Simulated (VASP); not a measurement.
Here is a VASP 6.6.1 calculation.

INCAR

```
SYSTEM = Re
  PREC = Accurate
  ENCUT = 600
  EDIFF = 1E-6
  ISMEAR = 0
  SIGMA = 0.1
  LREAL = .FALSE.
  LASPH = .TRUE.
  NELM = 120
  ALGO = Normal
  ISIF = 2
  LWAVE = .FALSE.
  LCHARG = .TRUE.
  GGA = CA
  LELF = .TRUE.
  LVHAR = .TRUE.
  NBANDS = 10
  GGA_COMPAT = .FALSE.
```

File KPOINTS:

```
Automatic mesh
0
G
  8 8 8
  0 0 0
```

Contents of POSCAR:

```
Re
1.0
    0.0000000000      1.9290728355      1.9290728355
    1.9290728355      0.0000000000      1.9290728355
    1.9290728355      1.9290728355      0.0000000000
Re
1
Direct
    0.0000000000      0.0000000000      0.0000000000
```

Potentials or basis: VASP PAW LDA potentials, release 64 (Re).

Launch:

```sh
$ cat potpaw_LDA.64/Re/POTCAR > POTCAR
$ mpirun -np 1 vasp_std > vasp.out
```

Question: Estimate the band gap on the k mesh.

Answer: Zero (an odd number of electrons rules out a gap without spin polarisation).

Question: Predict the pressure.

Answer: 1.8 GPa.

Caveat: spin-orbit coupling is left out, which moves the levels of the heavy elements.

Timing: the LDA single point behind this took 5.9 s (wall time) on one MPI rank of Intel Xeon 8481C. The host was shared with other jobs.
